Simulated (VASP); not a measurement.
# GeSe (Pnma) in VASP: a series of runs

Aim: see how the results for GeSe move with the level of theory and the settings. Levels: PBE, PBE+D3(BJ). Tasks: single point.

Everything below comes from runs of VASP 6.6.1. Logs are shortened: lines on timing, memory, paths and dates and some standing lists are left out, and cuts for length are marked.

## Step 1: The cell of the first run

The structure is orthorhombic, space group Pnma (No. 62). Conventional cell: a = 10.570 Å, b = 3.742 Å, c = 4.291 Å, α = 90.00°, β = 90.00°, γ = 90.00°. Within 3.4 Å of Se (site symmetry m) lie 6 Ge at 2.49 to 3.31 Å. Within 3.4 Å of Ge (site symmetry m) lie 6 Se at 2.49 to 3.31 Å and 2 Ge at 3.30 Å.

## Step 2: Single point, PBE (21.21 Å³/atom)

The input, INCAR:

```
ALGO = Normal
EDIFF = 1E-6
ENCUT = 500
GGA = PE
GGA_COMPAT = False
ISIF = 2
ISMEAR = -1
LASPH = True
LCHARG = True
LELF = True
LREAL = False
LVHAR = True
LWAVE = False
NBANDS = 50
NELM = 120
PREC = Accurate
SIGMA = 0.05
```

The input, KPOINTS:

```
k-points
0
Gamma
  3 7 6
```

The input, POSCAR:

```
GeSe
1.0
   10.5697341130      0.0000000000      0.0000000000
    0.0000000000      3.7420189353      0.0000000000
    0.0000000000      0.0000000000      4.2905871562
Se Ge
4 4
Direct
    0.1480000000      0.2500000000      0.5030000000
    0.6480000000      0.2500000000      0.9970000000
    0.3520000000      0.7500000000      0.0030000000
    0.8520000000      0.7500000000      0.4970000000
    0.8790000000      0.2500000000      0.1060000000
    0.3790000000      0.2500000000      0.3940000000
    0.6210000000      0.7500000000      0.6060000000
    0.1210000000      0.7500000000      0.8940000000
```

Potentials or basis: VASP PAW PBE potentials, release 64 (Se, Ge_d).

On the command line:

```sh
$ cat potpaw_PBE.64/Se/POTCAR potpaw_PBE.64/Ge_d/POTCAR > POTCAR
$ mpirun -np 1 vasp_std > vasp.out
```

OUTCAR:

```text
EDIFF = 1E-6
   ENCUT = 500
   GGA = PE
   ISIF = 2
   ISMEAR = -1
   LASPH = True
   LREAL = False
   NELM = 120
   PREC = Accurate

 ion  position               nearest neighbor table
   1  0.148  0.250  0.503-   6 2.49   8 2.53   8 2.53
   2  0.648  0.250  0.997-   5 2.49   7 2.53   7 2.53
   3  0.352  0.750  0.003-   8 2.49   6 2.53   6 2.53
   4  0.852  0.750  0.497-   7 2.49   5 2.53   5 2.53
   5  0.879  0.250  0.106-   2 2.49   4 2.53   4 2.53
   6  0.379  0.250  0.394-   1 2.49   3 2.53   3 2.53
   7  0.621  0.750  0.606-   4 2.49   2 2.53   2 2.53
   8  0.121  0.750  0.894-   3 2.49   1 2.53   1 2.53

  LATTYP: Found a simple orthorhombic cell.
 ALAT       =     3.7420189353
 B/A-ratio  =     1.1465968586
 C/A-ratio  =     2.8246073298

  Lattice vectors:

 A1 = (   0.0000000000,   3.7420189353,   0.0000000000)
 A2 = (   0.0000000000,   0.0000000000,   4.2905871562)
 A3 = (  10.5697341130,   0.0000000000,   0.0000000000)

Analysis of symmetry for initial positions (statically):
=====================================================================
 Subroutine PRICEL returns:
 Original cell was already a primitive cell.

 Routine SETGRP: Setting up the symmetry group for a
 simple orthorhombic supercell.

 Subroutine GETGRP returns: Found  8 space group operations
 (whereof  2 operations were pure point group operations)
 out of a pool of  8 trial point group operations.

The static configuration has the point symmetry S_2 .
 The point group associated with its full space group is D_2h.

Analysis of symmetry for dynamics (positions and initial velocities):
=====================================================================
 Subroutine PRICEL returns:
 Original cell was already a primitive cell.

 Routine SETGRP: Setting up the symmetry group for a
 simple orthorhombic supercell.

 Subroutine GETGRP returns: Found  8 space group operations
 (whereof  2 operations were pure point group operations)
 out of a pool of  8 trial point group operations.

The dynamic configuration has the point symmetry S_2 .
 The point group associated with its full space group is D_2h.

 Subroutine INISYM returns: Found  8 space group operations
 (whereof  2 operations are pure point group operations),
 and found     1 'primitive' translations

----------------------------------------------------------------------------------------

                                     Primitive cell

  volume of cell :     169.7019

  direct lattice vectors                    reciprocal lattice vectors
    10.569734113  0.000000000  0.000000000     0.094609759  0.000000000  0.000000000
     0.000000000  3.742018935  0.000000000     0.000000000  0.267235420  0.000000000
     0.000000000  0.000000000  4.290587156     0.000000000  0.000000000  0.233068334

  length of vectors
    10.569734113  3.742018935  4.290587156     0.094609759  0.267235420  0.233068334

  position of ions in fractional coordinates (direct lattice)
     0.148000000  0.250000000  0.503000000
     0.648000000  0.250000000  0.997000000
     0.352000000  0.750000000  0.003000000
     0.852000000  0.750000000  0.497000000
     0.879000000  0.250000000  0.106000000
     0.379000000  0.250000000  0.394000000
     0.621000000  0.750000000  0.606000000
     0.121000000  0.750000000  0.894000000

  ion indices of the primitive-cell ions
   primitive index   ion index
                 1           1
                 2           2
                 3           3
                 4           4
                 5           5
                 6           6
                 7           7
                 8           8

----------------------------------------------------------------------------------------

 KPOINTS: k-points

Automatic generation of k-mesh.
 Grid dimensions read from file:
 generate k-points for:    3    7    6

 Generating k-lattice:

  Cartesian coordinates                     Fractional coordinates (reciprocal lattice)
     0.031536586  0.000000000  0.000000000     0.333333333  0.000000000  0.000000000
     0.000000000  0.038176489  0.000000000     0.000000000  0.142857143  0.000000000
     0.000000000  0.000000000  0.038844722     0.000000000  0.000000000  0.166666667

  Length of vectors
     0.031536586  0.038176489  0.038844722

  Shift w.r.t. Gamma in fractional coordinates (k-lattice)
     0.000000000  0.000000000  0.000000000

 Subroutine IBZKPT returns following result:
 ===========================================

 Found     32 irreducible k-points:

 Following reciprocal coordinates:
            Coordinates               Weight
  0.000000  0.000000  0.000000      1.000000
  0.333333  0.000000  0.000000      2.000000
  0.000000  0.142857  0.000000      2.000000
  0.333333  0.142857  0.000000      4.000000
  0.000000  0.285714  0.000000      2.000000
  0.333333  0.285714  0.000000      4.000000
[... 16 lines left out ...]
  0.000000  0.428571  0.333333      4.000000
  0.333333  0.428571  0.333333      8.000000
 [... further k-points ...]
   k-points           NKPTS =     32   k-points in BZ     NKDIM =     32   number of bands    NBANDS=     50
   number of dos      NEDOS =    301   number of ions     NIONS =      8
   total plane-waves  NPLWV =  71680
   dimension x,y,z NGX =    80 NGY =   28 NGZ =   32
   dimension x,y,z NGXF=   160 NGYF=   56 NGZF=   64
   ions per type =               4   4
   NGX,Y,Z   is equivalent  to a cutoff of  12.58, 12.44, 12.40 a.u.
   NGXF,Y,Z  is equivalent  to a cutoff of  25.17, 24.88, 24.80 a.u.
 SYSTEM =  unknown system
   PREC   = accura    normal or accurate (medium, high low for compatibility)
   ISTART =      0    job   : 0-new  1-cont  2-samecut
   ICHARG =      2    charge: 1-file 2-atom 10-const
   ISPIN  =      1    spin polarized calculation?
   LNONCOLLINEAR =      F non collinear calculations
   LSORBIT =      F    spin-orbit coupling
   LASPH  =      T    aspherical Exc in radial PAW
   ENCUT  =  500.0 eV  36.75 Ry    6.06 a.u.  19.27  6.82  7.82*2*pi/ulx,y,z
   NELM   =    120;   NELMIN=  2; NELMDL= -5     # of ELM steps
   EDIFF  = 0.1E-05   stopping-criterion for ELM
   LREAL  =      F    real-space projection
   EDIFFG = 0.1E-04   stopping-criterion for IOM
   NSW    =      0    number of steps for IOM
   IBRION =     -1    ionic relax: 0-MD 1-quasi-New 2-CG
   NFREE  =      0    steps in history (QN), initial steepest desc. (CG)
   ISIF   =      2    stress and relaxation
   ISYM   =      2    0-nonsym 1-usesym 2-fastsym
   POTIM  = 0.5000    time-step for ionic-motion
   TEBEG  =    0.0;   TEEND  =   0.0 temperature during run
   PSTRESS=    0.0 pullay stress
   NELECT =      80.0000    total number of electrons
   NUPDOWN=      -1.0000    fix difference up-down
   EMIN   =  10.00;   EMAX   =-10.00  energy-range for DOS
   EFERMI =   0.00;   METHOD = LEGACY
   ISMEAR =    -1;   SIGMA  =   0.05  broadening in eV -4-tet -1-fermi 0-gaus
   EFERMI_NEDOS =   21; number of points for ismear=-14 and -15
   IALGO  =     38    algorithm
   IMIX   =      4    mixing-type and parameters
     AMIX     =   0.40;   BMIX     =  1.00
     AMIX_MAG =   1.60;   BMIX_MAG =  1.00
  volume/ion in A,a.u.               =      21.21       143.15
  Fermi-wavevector in a.u.,A,eV,Ry     =   1.274117  2.407732 22.087338  1.623374
  Thomas-Fermi vector in A             =   2.406903
   LORBIT       =      0    0 simple, 1 ext, 2 COOP (PROOUT), +10 PAW based schemes
   GGA     = PE    functional components
   LHFCALC =     F    Hartree Fock is set to
   AEXX    =    0.0000 exact exchange contribution
   IVDW    =     0    specifies the selected vdW correction
   LEPSILON=     F    determine dielectric tensor
   LRPA    =     F    only Hartree local field effects (RPA)
 non-spin polarized calculation
  energy-cutoff  :      500.00
  volume of cell :      169.70
 maximum number of plane-waves:      4328
 NGX is ok and might be reduce to    80
   NGX = 39   NGY = 13   NGZ = 15

 number of electron      79.9999954 magnetization

 Free energy of the ion-electron system (eV)
  ---------------------------------------------------
  ext. energy  EPLUGINS =         0.00000000
  ---------------------------------------------------
  free energy    TOTEN  =       -33.37274047 eV

  energy without entropy =      -33.37260859  energy(sigma->0) =      -33.37267453

 E-fermi :   5.5414     XC(G=0): -10.3141

 val. band max:        5.2822306506   @ k =   0.0000   0.0000   0.3333
 cond. band min:       5.7655472821   @ k =   0.0000   0.0000   0.0000
 fundamental gap:      0.4833166315
 Fermi energy:         5.5414078479

 k-point     1 :       0.0000    0.0000    0.0000
  band No.  band energies     occupation
      1     -19.3870      2.00000
      2     -19.3823      2.00000
      3     -19.3802      2.00000
      4     -19.3796      2.00000
      5     -19.3780      2.00000
      6     -19.3778      2.00000
[... 42 lines left out ...]
     49      10.3810      0.00000
     50      10.8425      0.00000

 k-point     2 :       0.3333    0.0000    0.0000
  band No.  band energies     occupation
      1     -19.3861      2.00000
      2     -19.3840      2.00000
      3     -19.3799      2.00000
      4     -19.3790      2.00000
      5     -19.3785      2.00000
      6     -19.3772      2.00000
[... 42 lines left out ...]
     49      10.7696      0.00000
     50      10.8319      0.00000

 k-point     3 :       0.0000    0.1429    0.0000
  band No.  band energies     occupation
      1     -19.3850      2.00000
      2     -19.3825      2.00000
      3     -19.3813      2.00000
      4     -19.3793      2.00000
      5     -19.3776      2.00000
      6     -19.3773      2.00000
[... 42 lines left out ...]
     49       9.4964      0.00000
     50      10.3395      0.00000

 k-point     4 :       0.3333    0.1429    0.0000
  band No.  band energies     occupation
      1     -19.3844      2.00000
      2     -19.3831      2.00000
      3     -19.3810      2.00000
      4     -19.3800      2.00000
      5     -19.3776      2.00000
      6     -19.3770      2.00000
[... 999 lines left out ...]
 k-point    23 :       0.0000    0.4286    0.3333
  band No.  band energies     occupation
      1     -19.3887      2.00000
      2     -19.3882      2.00000
      3     -19.3870      2.00000
      4     -19.3866      2.00000
      5     -19.3719      2.00000
      6     -19.3709      2.00000
[... 42 lines left out ...]
     49      10.3142      0.00000
     50      10.3238      0.00000

 k-point    24 :       0.3333    0.4286    0.3333
  band No.  band energies     occupation
      1     -19.3884      2.00000
      2     -19.3880      2.00000
      3     -19.3872      2.00000
      4     -19.3869      2.00000
      5     -19.3715      2.00000
      6     -19.3709      2.00000
[... 42 lines left out ...]
     49      10.4978      0.00000
     50      11.0224      0.00000

 [... further k-points ...]
[... 5 lines left out ...]
  --------------------------------------------------------------------------------------
  -------------------------------------------------------------------------------------
  Total        9.3461901      8.5598695      7.3860655      0.0000000     -0.0000000      0.0000000
  in kB       88.2385622     80.8148092     69.7327773      0.0000000     -0.0000000      0.0000000
  external PRESSURE =      79.5953829 kB  Pullay stress =       0.0000000 kB

 VOLUME and BASIS-vectors are now :
 -----------------------------------------------------------------------------
  energy-cutoff  :      500.00
  volume of cell :      169.70
      direct lattice vectors                 reciprocal lattice vectors
    10.569734113  0.000000000  0.000000000     0.094609759  0.000000000  0.000000000
     0.000000000  3.742018935  0.000000000     0.000000000  0.267235420  0.000000000
     0.000000000  0.000000000  4.290587156     0.000000000  0.000000000  0.233068334

 POSITION                                       TOTAL-FORCE (eV/Angst)
 -----------------------------------------------------------------------------------
      1.56432      0.93550      2.15817        -0.535635     -0.000000     -0.278503
      6.84919      0.93550      4.27772        -0.535635     -0.000000      0.278503
      3.72055      2.80651      0.01287         0.535635     -0.000000     -0.278503
      9.00541      2.80651      2.13242         0.535635      0.000000      0.278503
      9.29080      0.93550      0.45480         0.600304     -0.000000     -0.304692
      4.00593      0.93550      1.69049         0.600304      0.000000      0.304692
      6.56380      2.80651      2.60010        -0.600304     -0.000000     -0.304692
      1.27894      2.80651      3.83578        -0.600304      0.000000      0.304692
 -----------------------------------------------------------------------------------
    total drift:                               -0.000000     -0.000000      0.000000

  FREE ENERGIE OF THE ION-ELECTRON SYSTEM (eV)
  ---------------------------------------------------
  free  energy   TOTEN  =       -33.3727404731 eV

  energy  without entropy=      -33.3726085865  energy(sigma->0) =      -33.37267453
```

Wall time 5.4 min (1 thread of Oxide Virtual Turin-like, shared host); peak memory 0.32 GiB.

What came out:

```
Free energy            : -33.3727 eV
Pressure               : 8.0 GPa
Largest force          : 0.673 eV/Å
Band gap on the k mesh : 0.48 eV (least direct gap 0.59 eV)
```

Forces on the atoms (eV/Å):
```
Se  -0.536  0.000 -0.279
Se  -0.536  0.000  0.279
Se   0.536  0.000 -0.279
Se   0.536  0.000  0.279
Ge   0.600  0.000 -0.305
Ge   0.600  0.000  0.305
Ge  -0.600  0.000 -0.305
Ge  -0.600  0.000  0.305
```

Stress tensor (GPa, compression positive):
```
8.82 0.00 0.00
0.00 8.08 0.00
0.00 0.00 6.97
```

Levels at points of the mesh, in eV from the valence-band top:
| k point | band 38 | band 39 | band 40 | band 41 | band 42 | band 43 |
| --- | --- | --- | --- | --- | --- | --- |
| (0.00, 0.00, 0.00) | -1.21 | -0.96 | -0.11 | 0.48 | 2.46 | 2.59 |
| (0.00, 0.00, 0.50) | -1.09 | -0.41 | -0.41 | 1.33 | 1.33 | 2.02 |

Caveat: the cell stands under pressure. A k mesh can miss the band edges.

(Part 1 of 2 ends here.)
